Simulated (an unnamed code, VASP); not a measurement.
**One calculation of Pt3F, two programs**

INCAR

```
PREC = Accurate
ENCUT = 520
EDIFF = 1E-6
ISMEAR = 0
SIGMA = 0.1
LREAL = False
LASPH = True
NELM = 150
ALGO = Normal
ISIF = 2
LWAVE = False
LCHARG = False
ISPIN = 2
MAGMOM = 0 0 0 1
LORBIT = 11
LMAXMIX = 4
LDIPOL = True
IDIPOL = 3
DIPOL = 0.5 0.5 0.331
NBANDS = 30
```

Contents of KPOINTS:

```
Automatic mesh
0
Gamma
  10 10 1
```

The input POSCAR:

```
Pt3F
1.0
    2.7531447025      0.0000000000      0.0000000000
    0.0000000000      2.7531447025      0.0000000000
    0.0000000000      0.0000000000     20.7717313221
Pt F
3 1
Direct
    0.5000000000      0.5000000000      0.1925694078
    0.0000000000      0.0000000000      0.2833832765
    0.5000000000      0.5000000000      0.3741494246
    1.0000000000      0.5000000000      0.4747669402
```

Input for the unnamed code:

```yaml
crystal:
  lattice:
    - [2.7531447025, 0.0, 0.0]
    - [0.0, 2.7531447025, 0.0]
    - [0.0, 0.0, 20.7717313221]
  atoms:
    - { symbol: Pt, position: [0.5, 0.5, 0.1925694078] }
    - { symbol: Pt, position: [0.0, 0.0, 0.2833832765] }
    - { symbol: Pt, position: [0.5, 0.5, 0.3741494246] }
    - { symbol: F, position: [1.0, 0.5, 0.4747669402], spin: 1.0 }
basis:
  ecutwfc: 420
kpoints:
  mp_grid: { grid: [10, 10, 1] }
hamiltonian:
  xc: lda
  pseudopotentials: { kind: paw, paw: { folder: soft_1 } }
scf:
  occupations: { method: gaussian, width: 0.1 }
output:
  forces: true
  eigenvalues: true
  populations: true
magnetization:
  spin_polarized: true
efield:
  axis: 3
  dipole_correction: true
  ramp_width: 0.04
```

Alike in both runs: task single point; functional LDA; k mesh 10 × 10 × 1; occupations gaussian, width 0.1 eV; collinear spin.

|  | VASP | unnamed code |
| --- | --- | --- |
| version | VASP 6.6.1 | unnamed code |
| potentials or method | VASP PAW LDA potentials, release 64 (Pt, F) | scalar-relativistic, plane waves, PAW |
| plane-wave cutoff (eV) | 520 | 420 |
| valence electrons in the cell | 37 | 61 |

```csv
,VASP,unnamed code,unnamed code less VASP
gap on the k mesh at the Fermi level (eV),none,none,-
rms of the force components (eV/Å),1.176,1.181,+0.0046
net moment per atom (μB),0.00,0.00,0.000
```

The unnamed code warns that its potentials were made for another functional, while VASP's fit it. LDA's correlation is that of Perdew and Zunger in VASP and of Perdew and Wang (1992) in the unnamed code. Atom by atom the forces differ by 0.017 eV/Å (rms over components). A gap of «none» marks a metal or a gap that the smearing closes. VASP's potentials hold 37 valence electrons a cell and the unnamed code's 61, so a difference there can come from the potentials and not from the codes. The unnamed code's warnings: seeded moment not kept.

Spin-orbit coupling is off throughout.

How long it took:

- unnamed code: 37 s of wall time on 1 thread of an Intel Xeon 6975P-C (Granite Rapids), started by `dft run input.yaml --threads 1 --pin off --max-ram 3072MiB --backend cpu --events-out ev --progress --plain --runs-dir out`.

Each time is that of a single run on a host shared with other jobs, which can slow it. A time includes anything else that the run computed. The unnamed code was a development build. These times show the scale of the cost.
